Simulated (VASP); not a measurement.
# Si11N16 (a cell with a defect) in VASP: a series of runs, part 2 of 2

VASP 6.6.1. The steps go on from the part before.

## Step 3: Single point, PBE

INCAR reads:

```
SYSTEM = Si11N16
  PREC = Accurate
  ENCUT = 520
  EDIFF = 1E-6
  ISMEAR = -1
  SIGMA = 0.01
  LREAL = .False.
  LASPH = .True.
  NELM = 120
  ALGO = Normal
  ISIF = 2
  LWAVE = .False.
  LCHARG = .False.
  GGA = PE
  NELECT = 128.0
  NBANDS = 81
  GGA_COMPAT = .False.
```

KPOINTS reads:

```
Automatic mesh
0
Gamma
  1 1 1
  0.25 0.25 0.25
```

POSCAR reads:

```
Si11N16
1.0
    7.6633883300      0.0000000000      0.0000000000
   -3.8316941700      6.6366889800      0.0000000000
    0.0000000000      0.0000000000      5.8522780000
Si N
11 16
Direct
    0.2147250342      0.8191010430      0.3724552297
    0.4116279003      0.2355744066      0.1262740954
    0.8376752220      0.6028948724      0.1273537570
    0.1766694922      0.4139740317      0.3745802119
    0.5981463415      0.7680235893      0.3801648363
    0.7670890045      0.1775657350      0.1246706212
    0.2160434831      0.8190362747      0.8767205118
    0.4115098476      0.2294822318      0.6266620187
    0.1764109595      0.4144599095      0.8736413175
    0.5987570142      0.7677927111      0.8659377042
    0.7642699384      0.1774694701      0.6251070651
    0.3343228577      0.6714492328      0.3662452860
    0.6678485725      0.3357836870      0.1286580209
    0.9719611239      0.6678610436      0.3646469726
    0.3130085197      0.9789017189      0.1250359257
    0.6645849778      0.6969451664      0.1234350645
    0.3257213831      0.2986533040      0.3752841475
    0.0321750468      0.3282891516      0.1241621999
    0.7108460214      0.0331304398      0.3699759977
    0.3352200697      0.6716123410      0.8755451836
    0.6517338223      0.3091667600      0.6295904244
    0.9744682309      0.6647312789      0.8922226895
    0.2840466817      0.9646686344      0.6252722268
    0.6587101149      0.7055960592      0.6228876227
    0.3260314639      0.2995488838      0.8774680483
    0.0331842174      0.3272759526      0.6238941156
    0.7115106492      0.0325415716      0.8789432218
```

Potentials or basis: VASP PAW PBE potentials, release 64 (Si, N).

Launch:

```sh
> cat potpaw_PBE.64/Si/POTCAR potpaw_PBE.64/N/POTCAR > POTCAR
> mpirun -np 1 vasp_std > vasp.out
```

OUTCAR:

```text
SYSTEM = Si11N16
   PREC = Accurate
   ENCUT = 520
   EDIFF = 1E-6
   ISMEAR = -1
   LREAL = .False.
   LASPH = .True.
   NELM = 120
   ISIF = 2
   GGA = PE
   NELECT = 128.0

 ion  position               nearest neighbor table
   1  0.215  0.819  0.372-  14 1.63  23 1.77  12 1.78  15 1.80   3 2.89   7 2.90   7 2.95   4 2.97
                             8 3.10   2 3.12
   2  0.412  0.236  0.126-  13 1.71  15 1.72  17 1.76  25 1.76   8 2.92   8 2.93   6 2.97   3 3.06
                             4 3.11   1 3.12   7 3.13   9 3.13
   3  0.838  0.603  0.127-  22 1.65  14 1.65  13 1.79  16 1.80   1 2.89   7 2.92   6 3.03   2 3.06
                             5 3.08  10 3.10
   4  0.177  0.414  0.375-  12 1.72  26 1.75  18 1.75  17 1.76   9 2.92   9 2.93   1 2.97   5 3.01
                             6 3.10   2 3.11  11 3.11
   5  0.598  0.768  0.380-  24 1.64  16 1.76  19 1.77  12 1.77  10 2.84   4 3.01  10 3.01   3 3.08
                            11 3.09   6 3.11
   6  0.767  0.178  0.125-  13 1.72  19 1.73  27 1.74  18 1.76  11 2.92  11 2.93   2 2.97   3 3.03
                             4 3.10   9 3.10   5 3.11  10 3.13
   7  0.216  0.819  0.877-  22 1.63  23 1.76  20 1.77  15 1.80   1 2.90   3 2.92   1 2.95   9 2.96
                             8 3.09   2 3.13  10 3.15
   8  0.412  0.229  0.627-  21 1.62  23 1.76  25 1.80  17 1.80  11 2.92   2 2.92   2 2.93   7 3.09
                             1 3.10   9 3.15
   9  0.176  0.414  0.874-  20 1.72  26 1.75  18 1.75  25 1.76   4 2.92   4 2.93   7 2.96  10 3.01
[... 7 lines left out ...]
  14  0.972  0.668  0.365-   1 1.63   3 1.65
  15  0.313  0.979  0.125-   2 1.72   1 1.80   7 1.80
  16  0.665  0.697  0.123-   5 1.76  10 1.76   3 1.80
  17  0.326  0.299  0.375-   4 1.76   2 1.76   8 1.80
  18  0.032  0.328  0.124-   9 1.75   4 1.75   6 1.76
  19  0.711  0.033  0.370-   6 1.73   5 1.77  11 1.78
  20  0.335  0.672  0.876-   9 1.72  10 1.77   7 1.77
  21  0.652  0.309  0.630-  11 1.62   8 1.62
  22  0.974  0.665  0.892-   7 1.63   3 1.65
  23  0.284  0.965  0.625-   8 1.76   7 1.76   1 1.77
  24  0.659  0.706  0.623-  10 1.64   5 1.64
  25  0.326  0.300  0.877-   9 1.76   2 1.76   8 1.80
  26  0.033  0.327  0.624-   4 1.75   9 1.75  11 1.79
  27  0.712  0.033  0.879-   6 1.74  10 1.77  11 1.78

  LATTYP: Found a hexagonal cell.
 ALAT       =     7.6633883300
 C/A-ratio  =     0.7636671597

  Lattice vectors:

 A1 = (   7.6633883300,   0.0000000000,   0.0000000000)
 A2 = (  -3.8316941700,   6.6366889800,   0.0000000000)
 A3 = (   0.0000000000,   0.0000000000,   5.8522780000)

Analysis of symmetry for initial positions (statically):
=====================================================================
 Subroutine PRICEL returns:
 Original cell was already a primitive cell.

 Routine SETGRP: Setting up the symmetry group for a
 hexagonal supercell.

 Subroutine GETGRP returns: Found  1 space group operations
 (whereof  1 operations were pure point group operations)
 out of a pool of 24 trial point group operations.

The static configuration has the point symmetry C_1 .

Analysis of symmetry for dynamics (positions and initial velocities):
=====================================================================
 Subroutine PRICEL returns:
 Original cell was already a primitive cell.

 Routine SETGRP: Setting up the symmetry group for a
 hexagonal supercell.

 Subroutine GETGRP returns: Found  1 space group operations
 (whereof  1 operations were pure point group operations)
 out of a pool of 24 trial point group operations.

The dynamic configuration has the point symmetry C_1 .

[... 111 lines left out ...]
   k-points           NKPTS =      6   k-points in BZ     NKDIM =      6   number of bands    NBANDS=     81
   number of dos      NEDOS =    301   number of ions     NIONS =     27
   total plane-waves  NPLWV = 172800
   dimension x,y,z NGX =    60 NGY =   60 NGZ =   48
   dimension x,y,z NGXF=   120 NGYF=  120 NGZF=   96
   ions per type =              11  16
   NGX,Y,Z   is equivalent  to a cutoff of  13.02, 13.02, 13.64 a.u.
   NGXF,Y,Z  is equivalent  to a cutoff of  26.03, 26.03, 27.27 a.u.
 SYSTEM =  Si11N16
   PREC   = accura    normal or accurate (medium, high low for compatibility)
   ISTART =      0    job   : 0-new  1-cont  2-samecut
   ICHARG =      2    charge: 1-file 2-atom 10-const
   ISPIN  =      1    spin polarized calculation?
   LNONCOLLINEAR =      F non collinear calculations
   LSORBIT =      F    spin-orbit coupling
   LASPH  =      T    aspherical Exc in radial PAW
   ENCUT  =  520.0 eV  38.22 Ry    6.18 a.u.  14.25 14.25 10.88*2*pi/ulx,y,z
   NELM   =    120;   NELMIN=  2; NELMDL= -5     # of ELM steps
   EDIFF  = 0.1E-05   stopping-criterion for ELM
   LREAL  =      F    real-space projection
   EDIFFG = 0.1E-04   stopping-criterion for IOM
   NSW    =      0    number of steps for IOM
   IBRION =     -1    ionic relax: 0-MD 1-quasi-New 2-CG
   NFREE  =      0    steps in history (QN), initial steepest desc. (CG)
   ISIF   =      2    stress and relaxation
   ISYM   =      2    0-nonsym 1-usesym 2-fastsym
   POTIM  = 0.5000    time-step for ionic-motion
   TEBEG  =    0.0;   TEEND  =   0.0 temperature during run
   PSTRESS=    0.0 pullay stress
   NELECT =     128.0000    total number of electrons
   NUPDOWN=      -1.0000    fix difference up-down
   EMIN   =  10.00;   EMAX   =-10.00  energy-range for DOS
   EFERMI =   0.00;   METHOD = LEGACY
   ISMEAR =    -1;   SIGMA  =   0.01  broadening in eV -4-tet -1-fermi 0-gaus
   EFERMI_NEDOS =   21; number of points for ismear=-14 and -15
   IALGO  =     38    algorithm
   IMIX   =      4    mixing-type and parameters
     AMIX     =   0.40;   BMIX     =  1.00
     AMIX_MAG =   1.60;   BMIX_MAG =  1.00
  volume/ion in A,a.u.               =      11.02        74.39
  Fermi-wavevector in a.u.,A,eV,Ry     =   1.235698  2.335131 20.775416  1.526950
  Thomas-Fermi vector in A             =   2.370337
   LORBIT       =      0    0 simple, 1 ext, 2 COOP (PROOUT), +10 PAW based schemes
   GGA     = PE    functional components
   LHFCALC =     F    Hartree Fock is set to
   AEXX    =    0.0000 exact exchange contribution
   IVDW    =     0    specifies the selected vdW correction
   LEPSILON=     F    determine dielectric tensor
   LRPA    =     F    only Hartree local field effects (RPA)
 non-spin polarized calculation
  energy-cutoff  :      520.00
  volume of cell :      297.64
 maximum number of plane-waves:      8005
 NGX is ok and might be reduce to    60
   NGX = 29   NGY = 29   NGZ = 21

 number of electron     127.9999995 magnetization

 Free energy of the ion-electron system (eV)
  ---------------------------------------------------
  ext. energy  EPLUGINS =         0.00000000
  ---------------------------------------------------
  free energy    TOTEN  =      -188.43883372 eV

  energy without entropy =     -188.43883372  energy(sigma->0) =     -188.43883372

 E-fermi :   7.0226     XC(G=0): -10.6737

 val. band max:        6.7441586903   @ k =  -0.2500  -0.2500   0.2500
 cond. band min:      10.3951151041   @ k =   0.5000  -0.2500   0.2500
 fundamental gap:      3.6509564138
 Fermi energy:         7.0225843659

 k-point     1 :       0.2500    0.2500    0.2500
  band No.  band energies     occupation
      1     -11.9666      2.00000
      2     -11.5325      2.00000
      3     -10.9231      2.00000
      4     -10.6710      2.00000
      5     -10.3623      2.00000
      6     -10.0073      2.00000
[... 463 lines left out ...]
     75      12.2463      0.00000
     76      12.3214      0.00000
 [bands above 76 left out]

------------------------ aborting loop because EDIFF is reached ----------------------------------------

  FORCE on cell =-STRESS in cart. coord.  units (eV):
  Direction    XX          YY          ZZ          XY          YZ          ZX
  --------------------------------------------------------------------------------------
  -------------------------------------------------------------------------------------
  Total       46.5934545     47.5893057     43.1175465      4.0877321     -0.3423059     -0.1246769
  in kB      250.8061875    256.1667182    232.0958503     22.0037024     -1.8425859     -0.6711186
  external PRESSURE =     246.3562520 kB  Pullay stress =       0.0000000 kB

 VOLUME and BASIS-vectors are now :
 -----------------------------------------------------------------------------
  energy-cutoff  :      520.00
  volume of cell :      297.64
      direct lattice vectors                 reciprocal lattice vectors
     7.663388330  0.000000000  0.000000000     0.130490582  0.075338772  0.000000000
    -3.831694170  6.636688980  0.000000000     0.000000000  0.150677545  0.000000000
     0.000000000  0.000000000  5.852278000     0.000000000  0.000000000  0.170873632

 POSITION                                       TOTAL-FORCE (eV/Angst)
 -----------------------------------------------------------------------------------
     -1.49302      5.43612      2.17971        -0.022414     -0.051299      0.037962
      2.25182      1.56343      0.73899        -0.059700      0.107798     -0.017348
      4.10932      4.00123      0.74531        -0.018285     -0.082590     -0.039814
     -0.23233      2.74742      2.19215        -0.038127      0.013466      0.003393
      1.64100      5.09713      2.22483         0.010921     -0.033174      0.004781
      5.19812      1.17845      0.72961         0.110945      0.090033     -0.024396
[... 19 lines left out ...]
     -0.99972      2.17203      3.65120        -0.068689     -0.086145      0.044464
      5.32789      0.21597      5.14382        -0.030456      0.086198      0.084402
 -----------------------------------------------------------------------------------
    total drift:                                0.000532     -0.000224      0.000104

  FREE ENERGIE OF THE ION-ELECTRON SYSTEM (eV)
  ---------------------------------------------------
  free  energy   TOTEN  =      -188.4388337200 eV

  energy  without entropy=     -188.4388337200  energy(sigma->0) =     -188.43883372
```

Wall time 5 min (1 thread of Intel Xeon 8481C, shared host); peak memory 0.47 GiB.

Results:

* Free energy: -188.4388 eV
* Largest force: 0.170 eV/Å

Forces on the atoms (eV/Å):
```
Si  -0.022 -0.051  0.038
Si  -0.060  0.108 -0.017
Si  -0.018 -0.083 -0.040
Si  -0.038  0.013  0.003
Si   0.011 -0.033  0.005
Si   0.111  0.090 -0.024
Si  -0.048 -0.060  0.042
Si  -0.032  0.078  0.002
Si  -0.029  0.020  0.000
Si   0.023 -0.073  0.045
Si   0.121  0.059 -0.039
N   -0.039  0.017  0.098
N    0.050  0.087 -0.070
N    0.090  0.053  0.051
N    0.041 -0.147 -0.026
N   -0.028  0.017  0.034
N    0.043  0.008 -0.065
N   -0.083 -0.081  0.043
N   -0.020  0.020 -0.010
N   -0.021  0.018  0.110
N   -0.028 -0.001 -0.060
N    0.008  0.050 -0.162
N    0.046 -0.080 -0.038
N   -0.019  0.012 -0.004
N    0.042 -0.041 -0.046
N   -0.069 -0.086  0.044
N   -0.030  0.086  0.084
```

Caveat: the cell carries a net charge on a neutralising background, which shifts energy and pressure; the cell is charged against a uniform background, so pressure and absolute levels hang on convention.

## Step 4: Single point, LDA

INCAR reads:

```
SYSTEM = Si11N16
  ALGO = Normal
  EDIFF = 1E-6
  ENCUT = 520
  GGA = CA
  GGA_COMPAT = .False.
  ISIF = 2
  ISMEAR = -1
  LASPH = .True.
  LCHARG = .True.
  LELF = .True.
  LREAL = .False.
  LVHAR = .True.
  LWAVE = .False.
  NBANDS = 81
  NELECT = 128.0
  NELM = 120
  PREC = Accurate
  SIGMA = 0.01
```

KPOINTS is that of step 3.

POSCAR reads:

```
Si11N16
1.0
    7.6633883300      0.0000000000      0.0000000000
   -3.8316941700      6.6366889800      0.0000000000
    0.0000000000      0.0000000000      5.8522780000
Si N
11 16
Direct
    0.2160740600      0.8169673600      0.3719106200
    0.4129769300      0.2334407200      0.1257294900
    0.8390242500      0.6007611900      0.1268091500
    0.1780185200      0.4118403400      0.3740356000
    0.5994953700      0.7658899000      0.3796202300
    0.7684380300      0.1754320500      0.1241260100
    0.2173925100      0.8169025900      0.8761759000
    0.4128588700      0.2273485400      0.6261174100
    0.1777599900      0.4123262200      0.8730967100
    0.6001060400      0.7656590200      0.8653930900
    0.7656189700      0.1753357800      0.6245624600
    0.3356718800      0.6693155500      0.3657006800
    0.6691976000      0.3336500000      0.1281134100
    0.9733101500      0.6657273600      0.3641023600
    0.3143575500      0.9767680300      0.1244913200
    0.6659340100      0.6948114800      0.1228904500
    0.3270704100      0.2965196200      0.3747395400
    0.0335240700      0.3261554600      0.1236175900
    0.7121950500      0.0309967500      0.3694313900
    0.3365691000      0.6694786500      0.8750005700
    0.6530828500      0.3070330700      0.6290458100
    0.9758172600      0.6625975900      0.8916780800
    0.2853957100      0.9625349500      0.6247276200
    0.6600591400      0.7034623700      0.6223430100
    0.3273804900      0.2974152000      0.8769234400
    0.0345332400      0.3251422700      0.6233495100
    0.7128596800      0.0304078800      0.8783986100
```

Potentials or basis: VASP PAW LDA potentials, release 64 (Si, N).

Launch:

```sh
> cat potpaw_LDA.64/Si/POTCAR potpaw_LDA.64/N/POTCAR > POTCAR
> mpirun -np 1 vasp_std > vasp.out
```

Run time: 3.6 min. Hardware: 1 thread of Intel Xeon (Emerald Rapids), shared host; peak memory 0.37 GiB.

Results (log left out):

```yaml
Free_energy: -211.4378 eV
Largest_force: 0.404 eV/Å
```

Forces in eV/Å, atoms in the order of the input:
```
Si  -0.022 -0.108  0.079
Si  -0.020  0.108 -0.015
Si  -0.033 -0.134 -0.038
Si  -0.015  0.009  0.007
Si   0.028 -0.056  0.020
Si   0.118  0.104 -0.020
Si  -0.045 -0.121  0.000
Si   0.029  0.105  0.004
Si  -0.005  0.017 -0.006
Si   0.037 -0.095  0.027
Si   0.087  0.135 -0.034
N   -0.048 -0.023  0.112
N    0.050  0.026 -0.076
N    0.249  0.142 -0.260
N    0.004 -0.161 -0.024
N   -0.065  0.041  0.038
N    0.073  0.030 -0.086
N   -0.095 -0.013  0.043
N   -0.085  0.047 -0.013
N   -0.031 -0.022  0.108
N   -0.059 -0.335 -0.065
N    0.164  0.145  0.141
N    0.116 -0.066 -0.035
N   -0.370  0.161 -0.006
N    0.072 -0.020 -0.026
N   -0.034 -0.028  0.045
N   -0.099  0.112  0.081
```

Levels at points of the mesh, in eV from the Fermi level:
```csv
k point,band 61,band 62,band 63,band 64,band 65,band 66,band 67,band 68
"(0.25, 0.25, 0.25)",-1.28,-1.16,-1.06,-0.31,3.39,3.59,3.66,3.78
```

Caveat: the cell carries a net charge on a neutralising background, which shifts energy and pressure; the cell is charged against a uniform background, so pressure and absolute levels hang on convention.
